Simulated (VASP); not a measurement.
# Ta6SiN8 (a cell with a defect) in VASP: notebook

Ta6SiN8 (a cell with a defect) is run at these levels: PBEsol, PBE; tasks: single point.

All numbers are computed with VASP 6.6.1; they aren't measurements. Logs are shortened: lines on timing, memory, paths and dates and some standing lists are left out, and cuts for length are marked.

### 1 The cell of the first run

The cell holds a defect, 15 atoms: a = 6.245 Å, b = 6.245 Å, c = 6.245 Å, α = 60.00°, β = 60.00°, γ = 60.00°.

### 2 Single point, PBEsol

Contents of INCAR:

```
PREC = Accurate
ENCUT = 520
EDIFF = 1E-6
ISMEAR = 1
SIGMA = 0.1
LREAL = F
LASPH = T
NELM = 120
ALGO = Normal
ISIF = 2
LWAVE = F
LCHARG = F
GGA = PS
NBANDS = 68
GGA_COMPAT = F
```

Contents of KPOINTS:

```
Automatic mesh
0
Gamma
  4 4 4
```

Contents of POSCAR:

```
Ta6SiN8
1.0
    0.0000000000      4.4157308800      4.4157308800
    4.4157308800      0.0000000000      4.4157308800
    4.4157308800      4.4157308800      0.0000000000
Si N Ta
1 8 6
Direct
    0.2599812800      0.2627973600      0.8321708600
    0.0754149500      0.0782303300     -0.0844163000
   -0.0163195100     -0.0135041200      0.4953337300
   -0.0130127100      0.4905499700     -0.0119801100
   -0.0396831700      0.5015646000      0.4986865800
    0.4877347200     -0.0101979600     -0.0119803300
    0.4987484200     -0.0368665700      0.4986865600
    0.4906114100      0.4934275300     -0.0056938000
    0.4510609200      0.4538766200      0.5400926100
    0.2030392600      0.7411040500      0.2456197100
    0.2151701600      0.7732608600      0.7622394600
    0.7382884800      0.2058551300      0.2456200800
    0.7704462000      0.2179860700      0.7622385800
    0.7490054500      0.7518221200      0.2349655600
    0.7386397200      0.7414559400      0.7392192800
```

Potentials or basis: VASP PAW PBE potentials, release 64 (Si, N, Ta_pv).

The run is started by

```bash
$ cat potpaw_PBE.64/Si/POTCAR potpaw_PBE.64/N/POTCAR potpaw_PBE.64/Ta_pv/POTCAR > POTCAR
$ mpirun -np 1 vasp_std > vasp.out
```

OUTCAR:

```text
PREC = Accurate
   ENCUT = 520
   EDIFF = 1E-6
   ISMEAR = 1
   LREAL = F
   LASPH = T
   NELM = 120
   ISIF = 2
   GGA = PS

 ion  position               nearest neighbor table
   1  0.260  0.263  0.832-   2 1.75   4 1.78   6 1.78   9 1.80  11 2.88  13 2.88  12 3.04  10 3.04
                            15 3.21  15 3.21
   2  0.075  0.078  0.916-   1 1.75  13 2.15  11 2.15  10 2.22  12 2.22
   3  0.984  0.986  0.495-  15 2.16  12 2.19  10 2.19  13 2.21  11 2.21
   4  0.987  0.491  0.988-   1 1.78  15 2.20  14 2.25  11 2.27  12 2.36
   5  0.960  0.502  0.499-  14 2.11  13 2.12  15 2.12  10 2.13
   6  0.488  0.990  0.988-   1 1.78  15 2.20  14 2.25  13 2.27  10 2.36
   7  0.499  0.963  0.499-  14 2.11  11 2.12  15 2.12  12 2.13
   8  0.491  0.493  0.994-  15 2.19  10 2.22  12 2.22  11 2.25  13 2.25
   9  0.451  0.454  0.540-   1 1.80  12 2.40  10 2.40  11 2.42  13 2.42  14 2.63
  10  0.203  0.741  0.246-   5 2.13   3 2.19   8 2.22   2 2.22   6 2.36   9 2.40  14 2.84  11 2.89
                            12 2.90  15 3.00   1 3.04  15 3.26  12 3.34  11 3.37  14 3.41
  11  0.215  0.773  0.762-   7 2.12   2 2.15   3 2.21   8 2.25   4 2.27   9 2.42  13 2.78   1 2.88
                            10 2.89  14 2.93  15 3.11  15 3.16  14 3.32  10 3.37  13 3.47
  12  0.738  0.206  0.246-   7 2.13   3 2.19   8 2.22   2 2.22   4 2.36   9 2.40  14 2.84  13 2.89
                            10 2.90  15 3.00   1 3.04  15 3.26  10 3.34  13 3.37  14 3.41
  13  0.770  0.218  0.762-   5 2.12   2 2.15   3 2.21   8 2.25   6 2.27   9 2.42  11 2.78   1 2.88
                            12 2.89  14 2.93  15 3.11  15 3.16  14 3.32  12 3.37  11 3.47
  14  0.749  0.752  0.235-   7 2.11   5 2.11   6 2.25   4 2.25   9 2.63  12 2.84  10 2.84  11 2.93
                            13 2.93  15 3.09  15 3.16  13 3.32  11 3.32  10 3.41  12 3.41
  15  0.739  0.741  0.739-   7 2.12   5 2.12   3 2.16   8 2.19   6 2.20   4 2.20  12 3.00  10 3.00
                            14 3.09  11 3.11  13 3.11  11 3.16  13 3.16  14 3.16   1 3.21   1 3.21

  LATTYP: Found a face centered cubic cell.
 ALAT       =     8.8314617600

  Lattice vectors:

 A1 = (   0.0000000000,   4.4157308800,   4.4157308800)
 A2 = (   4.4157308800,   0.0000000000,   4.4157308800)
 A3 = (   4.4157308800,   4.4157308800,   0.0000000000)

Analysis of symmetry for initial positions (statically):
=====================================================================
 Subroutine PRICEL returns:
 Original cell was already a primitive cell.

 Routine SETGRP: Setting up the symmetry group for a
 face centered cubic supercell.

 Subroutine GETGRP returns: Found  2 space group operations
 (whereof  1 operations were pure point group operations)
 out of a pool of 48 trial point group operations.

The static configuration has the point symmetry C_1 .
 The point group associated with its full space group is C_1h.

Analysis of symmetry for dynamics (positions and initial velocities):
=====================================================================
 Subroutine PRICEL returns:
 Original cell was already a primitive cell.

 Routine SETGRP: Setting up the symmetry group for a
 face centered cubic supercell.

 Subroutine GETGRP returns: Found  2 space group operations
 (whereof  1 operations were pure point group operations)
 out of a pool of 48 trial point group operations.

The dynamic configuration has the point symmetry C_1 .
 The point group associated with its full space group is C_1h.

 Subroutine INISYM returns: Found  2 space group operations
 (whereof  1 operations are pure point group operations),
 and found     1 'primitive' translations

----------------------------------------------------------------------------------------

                                     Primitive cell

  volume of cell :     172.2018

  direct lattice vectors                    reciprocal lattice vectors
     0.000000000  4.415730880  4.415730880    -0.113231538  0.113231538  0.113231538
     4.415730880  0.000000000  4.415730880     0.113231538 -0.113231538  0.113231538
     4.415730880  4.415730880  0.000000000     0.113231538  0.113231538 -0.113231538

  length of vectors
     6.244786498  6.244786498  6.244786498     0.196122777  0.196122777  0.196122777

  position of ions in fractional coordinates (direct lattice)
[... 48 lines left out ...]

  Length of vectors
     0.049030694  0.049030694  0.049030694

  Shift w.r.t. Gamma in fractional coordinates (k-lattice)
     0.000000000  0.000000000  0.000000000

 Subroutine IBZKPT returns following result:
 ===========================================

 Found     24 irreducible k-points:

 Following reciprocal coordinates:
            Coordinates               Weight
  0.000000  0.000000  0.000000      1.000000
  0.250000  0.000000  0.000000      4.000000
  0.000000  0.000000  0.250000      2.000000
  0.250000  0.250000  0.250000      2.000000
  0.500000  0.000000  0.000000      2.000000
  0.000000  0.000000  0.500000      1.000000
[... 16 lines left out ...]
 -0.250000  0.500000  0.250000      4.000000
  0.250000 -0.250000  0.500000      2.000000
   k-points           NKPTS =     24   k-points in BZ     NKDIM =     24   number of bands    NBANDS=     68
   number of dos      NEDOS =    301   number of ions     NIONS =     15
   total plane-waves  NPLWV = 110592
   dimension x,y,z NGX =    48 NGY =   48 NGZ =   48
   dimension x,y,z NGXF=    96 NGYF=   96 NGZF=   96
   ions per type =               1   8   6
   NGX,Y,Z   is equivalent  to a cutoff of  12.78, 12.78, 12.78 a.u.
   NGXF,Y,Z  is equivalent  to a cutoff of  25.56, 25.56, 25.56 a.u.
 SYSTEM =  unknown system
   PREC   = accura    normal or accurate (medium, high low for compatibility)
   ISTART =      0    job   : 0-new  1-cont  2-samecut
   ICHARG =      2    charge: 1-file 2-atom 10-const
   ISPIN  =      1    spin polarized calculation?
   LNONCOLLINEAR =      F non collinear calculations
   LSORBIT =      F    spin-orbit coupling
   LASPH  =      T    aspherical Exc in radial PAW
   ENCUT  =  520.0 eV  38.22 Ry    6.18 a.u.  11.61 11.61 11.61*2*pi/ulx,y,z
   NELM   =    120;   NELMIN=  2; NELMDL= -5     # of ELM steps
   EDIFF  = 0.1E-05   stopping-criterion for ELM
   LREAL  =      F    real-space projection
   EDIFFG = 0.1E-04   stopping-criterion for IOM
   NSW    =      0    number of steps for IOM
   IBRION =     -1    ionic relax: 0-MD 1-quasi-New 2-CG
   NFREE  =      0    steps in history (QN), initial steepest desc. (CG)
   ISIF   =      2    stress and relaxation
   ISYM   =      2    0-nonsym 1-usesym 2-fastsym
   POTIM  = 0.5000    time-step for ionic-motion
   TEBEG  =    0.0;   TEEND  =   0.0 temperature during run
   PSTRESS=    0.0 pullay stress
   NELECT =     110.0000    total number of electrons
   NUPDOWN=      -1.0000    fix difference up-down
   EMIN   =  10.00;   EMAX   =-10.00  energy-range for DOS
   EFERMI =   0.00;   METHOD = LEGACY
   ISMEAR =     1;   SIGMA  =   0.10  broadening in eV -4-tet -1-fermi 0-gaus
   EFERMI_NEDOS =   21; number of points for ismear=-14 and -15
   IALGO  =     38    algorithm
   IMIX   =      4    mixing-type and parameters
     AMIX     =   0.40;   BMIX     =  1.00
     AMIX_MAG =   1.60;   BMIX_MAG =  1.00
  volume/ion in A,a.u.               =      11.48        77.47
  Fermi-wavevector in a.u.,A,eV,Ry     =   1.409916  2.664354 27.046506  1.987862
  Thomas-Fermi vector in A             =   2.531923
   LORBIT       =      0    0 simple, 1 ext, 2 COOP (PROOUT), +10 PAW based schemes
   GGA     = PS    functional components
   LHFCALC =     F    Hartree Fock is set to
   AEXX    =    0.0000 exact exchange contribution
   IVDW    =     0    specifies the selected vdW correction
   LEPSILON=     F    determine dielectric tensor
   LRPA    =     F    only Hartree local field effects (RPA)
 non-spin polarized calculation
 Methfessel and Paxton  Order N= 1 SIGMA  =   0.10
  energy-cutoff  :      520.00
  volume of cell :      172.20
 maximum number of plane-waves:      4656
 NGX is ok and might be reduce to    48
   NGX = 23   NGY = 23   NGZ = 23

 number of electron     110.0000004 magnetization

 Free energy of the ion-electron system (eV)
  ---------------------------------------------------
  ext. energy  EPLUGINS =         0.00000000
  ---------------------------------------------------
  free energy    TOTEN  =      -164.91397110 eV

  energy without entropy =     -164.91715553  energy(sigma->0) =     -164.91503258

 E-fermi :   7.3737     XC(G=0): -12.5666

 val. band max:        7.3372017033   @ k =  -0.2500   0.5000  -0.2500
 cond. band min:       7.3851738288   @ k =   0.5000   0.5000   0.2500
 fundamental gap:      0.0479721255
 Fermi energy:         7.3736521412

 k-point     1 :       0.0000    0.0000    0.0000
  band No.  band energies     occupation
      1     -28.7560      2.00000
      2     -28.6409      2.00000
      3     -28.5640      2.00000
      4     -28.4464      2.00000
      5     -28.3258      2.00000
      6     -28.2857      2.00000
[... 1669 lines left out ...]
     66      10.2915      0.00000
     67      10.4459      0.00000
 [bands above 67 left out]

------------------------ aborting loop because EDIFF is reached ----------------------------------------

  FORCE on cell =-STRESS in cart. coord.  units (eV):
  Direction    XX          YY          ZZ          XY          YZ          ZX
  --------------------------------------------------------------------------------------
  -------------------------------------------------------------------------------------
  Total      -14.3324124    -14.3324124    -12.0323348      0.6608681      2.3092472      2.3092478
  in kB     -133.3497153   -133.3497153   -111.9496402      6.1487602     21.4853888     21.4853944
  external PRESSURE =    -126.2163569 kB  Pullay stress =       0.0000000 kB

 VOLUME and BASIS-vectors are now :
 -----------------------------------------------------------------------------
  energy-cutoff  :      520.00
  volume of cell :      172.20
      direct lattice vectors                 reciprocal lattice vectors
     0.000000000  4.415730880  4.415730880    -0.113231538  0.113231538  0.113231538
     4.415730880  0.000000000  4.415730880     0.113231538 -0.113231538  0.113231538
     4.415730880  4.415730880  0.000000000     0.113231538  0.113231538 -0.113231538

 POSITION                                       TOTAL-FORCE (eV/Angst)
 -----------------------------------------------------------------------------------
      4.83508      4.82265      2.30845        -0.004659     -0.004659      0.044479
      4.38842      4.37598      0.67846        -0.033240     -0.033240     -0.208374
      6.54336      6.53093      8.69977        -0.001385     -0.001385     -0.120457
      6.52897      8.72110      6.52441         0.085298     -0.100958      0.021860
      4.41684      6.44257      6.45527         0.090947     -0.063277      0.025195
      8.73353      6.51653      6.52440        -0.100958      0.085298      0.021860
      6.45500      4.40440      6.45528        -0.063277      0.090947      0.025195
      6.56943      6.55700      4.34525        -0.009995     -0.009995      0.066241
      4.38910      4.37667      3.99596        -0.004273     -0.004273      0.069686
      4.35711      1.98116      4.16908         0.033054     -0.039107     -0.000208
      6.78036      4.31598      4.36465         0.036892      0.006859      0.026876
      1.99359      4.34468      4.16908        -0.039107      0.033054     -0.000208
      4.32841      6.76792      4.36465         0.006859      0.036892      0.026876
      4.35739      4.34495      6.62725         0.023571      0.023571      0.000768
      6.53826      6.52583      6.53570        -0.019727     -0.019727      0.000209
 -----------------------------------------------------------------------------------
    total drift:                                0.005699     -0.005410     -0.000441

  FREE ENERGIE OF THE ION-ELECTRON SYSTEM (eV)
  ---------------------------------------------------
  free  energy   TOTEN  =      -164.9139711003 eV

  energy  without entropy=     -164.9171555259  energy(sigma->0) =     -164.91503258
```

It took 8.6 min on 1 thread of Oxide Virtual Turin-like, shared host; peak memory 0.4 GiB.

Results:

* Free energy: -164.9140 eV
* Pressure: -12.6 GPa
* Largest force: 0.214 eV/Å
* Band gap on the k mesh: zero (bands 55 and 56 overlap by 0.28 eV)

Forces on the atoms (eV/Å):
```
Si  -0.005 -0.005  0.044
N   -0.033 -0.033 -0.208
N   -0.001 -0.001 -0.120
N    0.085 -0.101  0.022
N    0.091 -0.063  0.025
N   -0.101  0.085  0.022
N   -0.063  0.091  0.025
N   -0.010 -0.010  0.066
N   -0.004 -0.004  0.070
Ta   0.033 -0.039  0.000
Ta   0.037  0.007  0.027
Ta  -0.039  0.033  0.000
Ta   0.007  0.037  0.027
Ta   0.024  0.024  0.001
Ta  -0.020 -0.020  0.000
```

Levels at points of the mesh, in eV from the Fermi level:
```tsv
k point	band 51	band 52	band 53	band 54	band 55	band 56	band 57	band 58	band 59	band 60
(0.00, 0.00, 0.00)	-2.49	-2.42	-2.21	-1.62	-0.67	-0.09	0.34	1.87	2.17	2.34
(0.50, 0.00, 0.00)	-1.75	-1.63	-1.43	-1.29	0.05	0.14	0.18	0.84	1.14	1.28
(0.00, 0.00, 0.50)	-1.73	-1.52	-1.24	-1.21	-0.42	-0.23	0.38	1.06	1.27	1.35
(0.50, 0.50, 0.50)	-1.55	-1.47	-1.41	-1.16	-0.05	0.12	0.43	0.67	1.35	1.41
(0.50, 0.50, 0.00)	-2.94	-1.26	-0.94	-0.60	-0.36	0.77	1.07	1.41	1.41	1.84
(0.00, 0.50, 0.50)	-2.18	-1.73	-1.41	-0.77	-0.55	0.28	0.83	0.97	1.34	1.52
```

Caveat: the PAW data sets were made with another functional, which shifts forces and pressure a little; spin-orbit coupling is left out, which moves the levels of the heavy elements.

### 3 Single point, PBE

Contents of INCAR:

```
SYSTEM = Ta6SiN8
PREC = Accurate
ENCUT = 520
EDIFF = 1E-6
ISMEAR = 1
SIGMA = 0.1
LREAL = .FALSE.
LASPH = .TRUE.
NELM = 120
ALGO = Normal
ISIF = 2
LWAVE = .FALSE.
LCHARG = .FALSE.
GGA = PE
NBANDS = 68
GGA_COMPAT = .FALSE.
```

Contents of KPOINTS:

```
Automatic mesh
0
G
  4 4 4
  0 0 0
```

Contents of POSCAR:

```
Ta6SiN8
1.0
    0.0000000000      4.4157308800      4.4157308800
    4.4157308800      0.0000000000      4.4157308800
    4.4157308800      4.4157308800      0.0000000000
Si N Ta
1 8 6
Direct
    0.2697916015      0.2697491229      0.3329118461
   -0.0065054179     -0.0065388829     -0.0041040854
    0.0852627262      0.0852218096      0.4161589817
   -0.0297836473      0.5085009668     -0.0007612030
   -0.0031862219      0.4974933175      0.4886655802
    0.5085431914     -0.0298212652     -0.0007669916
    0.4975329881     -0.0032280846      0.4886679010
    0.4608906787      0.4608554016      0.0407548802
    0.5003887706      0.5003504982      0.4948582143
    0.2250064414      0.7802974835      0.2627758908
    0.2128254107      0.7480628952      0.7461857611
    0.7803355025      0.2249647860      0.2627776824
    0.7481024114      0.2127811889      0.7461873627
    0.7484351646      0.7483919391      0.2397205375
    0.7588647921      0.7588191430      0.7354773613
```

Potentials or basis: VASP PAW PBE potentials, release 64 (Si, N, Ta_pv).

The run is started by

```bash
$ cat potpaw_PBE.64/Si/POTCAR potpaw_PBE.64/N/POTCAR potpaw_PBE.64/Ta_pv/POTCAR > POTCAR
$ mpirun -np 1 vasp_std > vasp.out
```

Run time: 8.2 min. Hardware: 1 thread of Oxide Virtual Turin-like, shared host; peak memory 0.4 GiB.

It converged, with:

- Free energy: -156.0655 eV
- Pressure: -5.2 GPa
- Largest force: 0.043 eV/Å
- Band gap on the k mesh: zero (bands 55 and 56 overlap by 0.28 eV)

Forces on the atoms (eV/Å):
```
Si   0.010  0.010  0.028
N    0.000  0.000  0.030
N    0.000  0.000  0.033
N   -0.036  0.024  0.003
N   -0.026  0.025 -0.001
N    0.024 -0.036  0.003
N    0.025 -0.026 -0.001
N   -0.001 -0.001 -0.025
N   -0.002 -0.002 -0.026
Ta  -0.001  0.004 -0.021
Ta  -0.001  0.008 -0.002
Ta   0.004 -0.001 -0.021
Ta   0.008 -0.001 -0.002
Ta   0.010  0.010 -0.002
Ta  -0.013 -0.013  0.005
```

Stress tensor (GPa, compression positive):
```
-5.86  0.78  2.17
 0.78 -5.86  2.17
 2.17  2.17 -3.86
```

Levels at points of the mesh, in eV from the Fermi level:
| k point | band 52 | band 53 | band 54 | band 55 | band 56 | band 57 | band 58 | band 59 |
| --- | --- | --- | --- | --- | --- | --- | --- | --- |
| (0.00, 0.00, 0.00) | -2.45 | -2.23 | -1.65 | -0.66 | -0.09 | 0.35 | 1.89 | 2.17 |
| (0.50, 0.00, 0.00) | -1.64 | -1.45 | -1.31 | 0.05 | 0.15 | 0.19 | 0.85 | 1.14 |
| (0.00, 0.00, 0.50) | -1.54 | -1.25 | -1.23 | -0.43 | -0.23 | 0.38 | 1.07 | 1.28 |
| (0.50, 0.50, 0.50) | -1.48 | -1.42 | -1.17 | -0.06 | 0.13 | 0.44 | 0.68 | 1.34 |
| (0.50, 0.50, 0.00) | -1.27 | -0.95 | -0.62 | -0.36 | 0.77 | 1.06 | 1.41 | 1.42 |
| (0.00, 0.50, 0.50) | -1.71 | -1.43 | -0.79 | -0.57 | 0.28 | 0.83 | 0.96 | 1.33 |

Caveat: spin-orbit coupling is left out, which moves the levels of the heavy elements.

The gap in the log of VASP goes by the Fermi energy; the results here count the filled bands.